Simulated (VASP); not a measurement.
# CoSi2 (Fm-3m) in VASP: further runs

CoSi2 is run at these levels: PBEsol; tasks: single point.

Everything below comes from runs of VASP 6.6.1. Logs are shortened: lines on timing, memory, paths and dates and some standing lists are left out, and cuts for length are marked.

### 1 The cell of the first run

Symmetry: Fm-3m, No. 225, cubic system. The conventional cell has a = 5.365 Å, b = 5.365 Å, c = 5.365 Å, α = 90.00°, β = 90.00°, γ = 90.00°. Co (site symmetry m-3m) has 8 Si at 2.32 Å within 3.1 Å. Si (site symmetry -43m) has 4 Co at 2.32 Å and 6 Si at 2.68 Å within 3.1 Å.

### 2 Single point, PBEsol (12.87 Å³/atom)

INCAR

```
  ALGO = Normal
  EDIFF = 1E-6
  ENCUT = 520
  GGA = PS
  ISIF = 2
  ISMEAR = 0
  LASPH = True
  LCHARG = False
  LREAL = False
  LWAVE = False
  NBANDS = 16
  NELM = 80
  PREC = Accurate
  SIGMA = 0.1
```

KPOINTS

```
k-points
0
Gamma
  14 14 14
```

POSCAR

```
CoSi2
1.0
    0.0000000000      2.6825395344      2.6825395344
    2.6825395344      0.0000000000      2.6825395344
    2.6825395344      2.6825395344      0.0000000000
Co Si
1 2
Direct
    0.0000000000      0.0000000000      0.0000000000
    0.2500000000      0.2500000000      0.2500000000
    0.7500000000      0.7500000000      0.7500000000
```

Potentials or basis: VASP PAW PBE potentials, release 64 (Co, Si).

On the command line:

```sh
> cat potpaw_PBE.64/Co/POTCAR potpaw_PBE.64/Si/POTCAR > POTCAR
> mpirun -np 1 vasp_std > vasp.out
```

OUTCAR:

```text
EDIFF = 1E-6
   ENCUT = 520
   GGA = PS
   ISIF = 2
   ISMEAR = 0
   LASPH = True
   LREAL = False
   NELM = 80
   PREC = Accurate

 ion  position               nearest neighbor table
   1  0.000  0.000  0.000-   3 2.32   3 2.32   3 2.32   2 2.32   3 2.32   2 2.32   2 2.32   2 2.32

   2  0.250  0.250  0.250-   1 2.32   1 2.32   1 2.32   1 2.32   3 2.68   3 2.68   3 2.68   3 2.68
                             3 2.68   3 2.68
   3  0.750  0.750  0.750-   1 2.32   1 2.32   1 2.32   1 2.32   2 2.68   2 2.68   2 2.68   2 2.68
                             2 2.68   2 2.68

  LATTYP: Found a face centered cubic cell.
 ALAT       =     5.3650790688

  Lattice vectors:

 A1 = (   0.0000000000,   2.6825395344,   2.6825395344)
 A2 = (   2.6825395344,   0.0000000000,   2.6825395344)
 A3 = (   2.6825395344,   2.6825395344,   0.0000000000)

Analysis of symmetry for initial positions (statically):
=====================================================================
 Subroutine PRICEL returns:
 Original cell was already a primitive cell.

 Routine SETGRP: Setting up the symmetry group for a
 face centered cubic supercell.

 Subroutine GETGRP returns: Found 48 space group operations
 (whereof 48 operations were pure point group operations)
 out of a pool of 48 trial point group operations.

The static configuration has the point symmetry O_h .

Analysis of symmetry for dynamics (positions and initial velocities):
=====================================================================
 Subroutine PRICEL returns:
 Original cell was already a primitive cell.

 Routine SETGRP: Setting up the symmetry group for a
 face centered cubic supercell.

 Subroutine GETGRP returns: Found 48 space group operations
 (whereof 48 operations were pure point group operations)
 out of a pool of 48 trial point group operations.

The dynamic configuration has the point symmetry O_h .

 Subroutine INISYM returns: Found 48 space group operations
 (whereof 48 operations are pure point group operations),
 and found     1 'primitive' translations

----------------------------------------------------------------------------------------

                                     Primitive cell

  volume of cell :      38.6072

  direct lattice vectors                    reciprocal lattice vectors
     0.000000000  2.682539534  2.682539534    -0.186390543  0.186390543  0.186390543
     2.682539534  0.000000000  2.682539534     0.186390543 -0.186390543  0.186390543
     2.682539534  2.682539534  0.000000000     0.186390543  0.186390543 -0.186390543

  length of vectors
     3.793683791  3.793683791  3.793683791     0.322837890  0.322837890  0.322837890

  position of ions in fractional coordinates (direct lattice)
     0.000000000  0.000000000  0.000000000
     0.250000000  0.250000000  0.250000000
     0.750000000  0.750000000  0.750000000

  ion indices of the primitive-cell ions
   primitive index   ion index
                 1           1
                 2           2
                 3           3

----------------------------------------------------------------------------------------

 KPOINTS: k-points

Automatic generation of k-mesh.
 Grid dimensions read from file:
 generate k-points for:   14   14   14

 Generating k-lattice:

  Cartesian coordinates                     Fractional coordinates (reciprocal lattice)
    -0.013313610  0.013313610  0.013313610     0.071428571  0.000000000  0.000000000
     0.013313610 -0.013313610  0.013313610     0.000000000  0.071428571  0.000000000
     0.013313610  0.013313610 -0.013313610     0.000000000  0.000000000  0.071428571

  Length of vectors
     0.023059849  0.023059849  0.023059849

  Shift w.r.t. Gamma in fractional coordinates (k-lattice)
     0.000000000  0.000000000  0.000000000

 Subroutine IBZKPT returns following result:
 ===========================================

 Found    104 irreducible k-points:

 Following reciprocal coordinates:
            Coordinates               Weight
  0.000000  0.000000  0.000000      1.000000
  0.071429  0.000000  0.000000      8.000000
  0.142857  0.000000  0.000000      8.000000
  0.214286  0.000000  0.000000      8.000000
  0.285714  0.000000  0.000000      8.000000
  0.357143  0.000000  0.000000      8.000000
[... 16 lines left out ...]
  0.214286  0.142857  0.000000     24.000000
  0.285714  0.142857  0.000000     24.000000
 [... further k-points ...]
   k-points           NKPTS =    104   k-points in BZ     NKDIM =    104   number of bands    NBANDS=     16
   number of dos      NEDOS =    301   number of ions     NIONS =      3
   total plane-waves  NPLWV =  21952
   dimension x,y,z NGX =    28 NGY =   28 NGZ =   28
   dimension x,y,z NGXF=    56 NGYF=   56 NGZF=   56
   ions per type =               1   2
   NGX,Y,Z   is equivalent  to a cutoff of  12.27, 12.27, 12.27 a.u.
   NGXF,Y,Z  is equivalent  to a cutoff of  24.54, 24.54, 24.54 a.u.
 SYSTEM =  unknown system
   PREC   = accura    normal or accurate (medium, high low for compatibility)
   ISTART =      0    job   : 0-new  1-cont  2-samecut
   ICHARG =      2    charge: 1-file 2-atom 10-const
   ISPIN  =      1    spin polarized calculation?
   LNONCOLLINEAR =      F non collinear calculations
   LSORBIT =      F    spin-orbit coupling
   LASPH  =      T    aspherical Exc in radial PAW
   ENCUT  =  520.0 eV  38.22 Ry    6.18 a.u.   7.05  7.05  7.05*2*pi/ulx,y,z
   NELM   =     80;   NELMIN=  2; NELMDL= -5     # of ELM steps
   EDIFF  = 0.1E-05   stopping-criterion for ELM
   LREAL  =      F    real-space projection
   EDIFFG = 0.1E-04   stopping-criterion for IOM
   NSW    =      0    number of steps for IOM
   IBRION =     -1    ionic relax: 0-MD 1-quasi-New 2-CG
   NFREE  =      0    steps in history (QN), initial steepest desc. (CG)
   ISIF   =      2    stress and relaxation
   ISYM   =      2    0-nonsym 1-usesym 2-fastsym
   POTIM  = 0.5000    time-step for ionic-motion
   TEBEG  =    0.0;   TEEND  =   0.0 temperature during run
   PSTRESS=    0.0 pullay stress
   NELECT =      17.0000    total number of electrons
   NUPDOWN=      -1.0000    fix difference up-down
   EMIN   =  10.00;   EMAX   =-10.00  energy-range for DOS
   EFERMI =   0.00;   METHOD = LEGACY
   ISMEAR =     0;   SIGMA  =   0.10  broadening in eV -4-tet -1-fermi 0-gaus
   EFERMI_NEDOS =   21; number of points for ismear=-14 and -15
   IALGO  =     38    algorithm
   IMIX   =      4    mixing-type and parameters
     AMIX     =   0.40;   BMIX     =  1.00
     AMIX_MAG =   1.60;   BMIX_MAG =  1.00
  volume/ion in A,a.u.               =      12.87        86.84
  Fermi-wavevector in a.u.,A,eV,Ry     =   1.245475  2.353606 21.105465  1.551208
  Thomas-Fermi vector in A             =   2.379696
   LORBIT       =      0    0 simple, 1 ext, 2 COOP (PROOUT), +10 PAW based schemes
   GGA     = PS    functional components
   LHFCALC =     F    Hartree Fock is set to
   AEXX    =    0.0000 exact exchange contribution
   IVDW    =     0    specifies the selected vdW correction
   LEPSILON=     F    determine dielectric tensor
   LRPA    =     F    only Hartree local field effects (RPA)
 non-spin polarized calculation
 Gauss-broadening in eV      SIGMA  =   0.10
  energy-cutoff  :      520.00
  volume of cell :       38.61
 maximum number of plane-waves:      1056
   NGX = 15   NGY = 15   NGZ = 15

 number of electron      16.9999994 magnetization

 Free energy of the ion-electron system (eV)
  ---------------------------------------------------
  ext. energy  EPLUGINS =         0.00000000
  ---------------------------------------------------
  free energy    TOTEN  =       -20.96571478 eV

  energy without entropy =      -20.96048029  energy(sigma->0) =      -20.96309754

 E-fermi :   9.9436     XC(G=0): -11.8324

 val. band max:        9.9427062013   @ k =   0.4286   0.2143   0.0714
 cond. band min:       9.9612146889   @ k =   0.3571   0.0714   0.0000
 fundamental gap:      0.0185084876
 Fermi energy:         9.9435796792

 k-point     1 :       0.0000    0.0000    0.0000
  band No.  band energies     occupation
      1      -3.1512      2.00000
      2       5.8701      2.00000
      3       5.8701      2.00000
      4       5.8701      2.00000
      5       8.0412      2.00000
      6       8.0412      2.00000
[... 8 lines left out ...]
     15      15.5638      0.00000
     16      15.5638      0.00000

 k-point     2 :       0.0714    0.0000    0.0000
  band No.  band energies     occupation
      1      -3.0739      2.00000
      2       5.6761      2.00000
      3       5.8977      2.00000
      4       5.8977      2.00000
      5       8.0173      2.00000
      6       8.0173      2.00000
[... 8 lines left out ...]
     15      15.3045      0.00000
     16      15.4143      0.00000

 k-point     3 :       0.1429    0.0000    0.0000
  band No.  band energies     occupation
      1      -2.8431      2.00000
      2       5.1472      2.00000
      3       5.9756      2.00000
      4       5.9756      2.00000
      5       7.9598      2.00000
      6       7.9598      2.00000
[... 8 lines left out ...]
     15      15.2563      0.00000
     16      15.8401      0.00000

 k-point     4 :       0.2143    0.0000    0.0000
  band No.  band energies     occupation
      1      -2.4619      2.00000
      2       4.3798      2.00000
      3       6.0877      2.00000
      4       6.0877      2.00000
      5       7.9066      2.00000
      6       7.9066      2.00000
[... 8 lines left out ...]
     15      16.0622      0.00000
     16      16.8820      0.00000
[... 324 lines left out ...]
 k-point    22 :       0.1429    0.1429    0.0000
  band No.  band energies     occupation
      1      -2.7404      2.00000
      2       5.2324      2.00000
      3       5.8913      2.00000
      4       5.8913      2.00000
      5       7.6389      2.00000
      6       8.1430      2.00000
[... 8 lines left out ...]
     15      16.3681      0.00000
     16      16.3681      0.00000

 k-point    23 :       0.2143    0.1429    0.0000
  band No.  band energies     occupation
      1      -2.4607      2.00000
      2       4.7979      2.00000
      3       5.9288      2.00000
      4       5.9681      2.00000
      5       7.4144      2.00000
      6       8.1797      2.00000
[... 8 lines left out ...]
     15      17.2323      0.00000
     16      17.3409      0.00000

 k-point    24 :       0.2857    0.1429    0.0000
  band No.  band energies     occupation
      1      -2.0335      2.00000
      2       4.1042      2.00000
      3       6.0065      2.00000
      4       6.0792      2.00000
      5       7.2143      2.00000
      6       8.2159      2.00000
[... 8 lines left out ...]
     15      18.2317      0.00000
     16      18.4734      0.00000

 [... further k-points ...]
[... 5 lines left out ...]
  --------------------------------------------------------------------------------------
  -------------------------------------------------------------------------------------
  Total       -1.2923548     -1.2923548     -1.2923548      0.0000000      0.0000000     -0.0000000
  in kB      -53.6319936    -53.6319936    -53.6319936      0.0000000      0.0000000     -0.0000000
  external PRESSURE =     -53.6319936 kB  Pullay stress =       0.0000000 kB

 VOLUME and BASIS-vectors are now :
 -----------------------------------------------------------------------------
  energy-cutoff  :      520.00
  volume of cell :       38.61
      direct lattice vectors                 reciprocal lattice vectors
     0.000000000  2.682539534  2.682539534    -0.186390543  0.186390543  0.186390543
     2.682539534  0.000000000  2.682539534     0.186390543 -0.186390543  0.186390543
     2.682539534  2.682539534  0.000000000     0.186390543  0.186390543 -0.186390543

 POSITION                                       TOTAL-FORCE (eV/Angst)
 -----------------------------------------------------------------------------------
      0.00000      0.00000      0.00000         0.000000      0.000000      0.000000
      1.34127      1.34127      1.34127        -0.000000     -0.000000     -0.000000
      4.02381      4.02381      4.02381         0.000000      0.000000      0.000000
 -----------------------------------------------------------------------------------
    total drift:                               -0.000000     -0.000000      0.000000

  FREE ENERGIE OF THE ION-ELECTRON SYSTEM (eV)
  ---------------------------------------------------
  free  energy   TOTEN  =       -20.9657147782 eV

  energy  without entropy=      -20.9604802929  energy(sigma->0) =      -20.96309754
```

Wall time 1.7 min (1 thread of AMD EPYC 7R13, shared host); peak memory 0.17 GiB.

What came out:

```yaml
Free_energy: -20.9657 eV
Pressure: -5.4 GPa
Band_gap_on_the_k_mesh: zero (an odd number of electrons rules out a gap without spin polarisation)
```

Caveat: the cell stands under tension; the PAW data sets were made with another functional, which shifts forces and pressure a little; the run has no spin polarisation.

### 3 Single point, PBEsol (13.24 Å³/atom)

This run uses another cell than the first one, of 13.24 Å³/atom.

INCAR

```
SYSTEM = CoSi2
PREC     = Accurate       ! precision mode
ENCUT    = 520            ! plane-wave cutoff, eV
EDIFF    = 1E-6           ! SCF threshold, eV
ISMEAR   = 0              ! smearing method
SIGMA    = 0.1            ! smearing width, eV
LREAL    = .FALSE.        ! projectors in reciprocal space
LASPH    = .TRUE.         ! aspherical terms in the spheres
NELM     = 80             ! most SCF steps
ALGO     = Normal         ! electronic algorithm
ISIF     = 2              ! what is computed and relaxed
LWAVE    = .FALSE.        ! write WAVECAR
LCHARG   = .FALSE.        ! write CHGCAR
GGA      = PS             ! functional
NBANDS   = 16             ! bands
```

KPOINTS

```
regular mesh
0
G
  14 14 14
  0 0 0
```

POSCAR

```
CoSi2
1.0
    0.0000000000      2.7083347662      2.7083347662
    2.7083347662      0.0000000000      2.7083347662
    2.7083347662      2.7083347662      0.0000000000
Co Si
1 2
Direct
    0.0000000000      0.0000000000      0.0000000000
    0.2500000000      0.2500000000      0.2500000000
    0.7500000000      0.7500000000      0.7500000000
```

Potentials or basis: VASP PAW PBE potentials, release 64 (Co, Si).

On the command line:

```sh
> cat potpaw_PBE.64/Co/POTCAR potpaw_PBE.64/Si/POTCAR > POTCAR
> mpirun -np 1 vasp_std > vasp.out
```

Wall time 86 s (1 thread of AMD EPYC 7R13, shared host); peak memory 0.17 GiB.

It converged, with:

```yaml
Free_energy: -20.9122 eV
Pressure: -9.9 GPa
Band_gap_on_the_k_mesh: zero (an odd number of electrons rules out a gap without spin polarisation)
```

Levels at points of the mesh, in eV from the Fermi level:
```csv
k point,band 6,band 7,band 8,band 9,band 10,band 11,band 12,band 13
"(0.00, 0.00, 0.00)",-1.81,0.45,3.28,3.28,3.28,3.40,3.40,3.40
"(0.50, 0.00, 0.00)",-1.56,-1.56,-0.46,-0.46,2.53,3.31,3.31,4.05
"(0.50, 0.50, 0.00)",-1.90,-1.90,-1.84,-1.27,1.43,2.85,8.54,9.24
```

Caveat: the cell stands under tension; the PAW data sets were made with another functional, which shifts forces and pressure a little; the run has no spin polarisation. Spin polarisation is off, so any magnetic state and its effect on volume and gap are missing.

The gap in the log of VASP goes by the Fermi energy; the results here count the filled bands.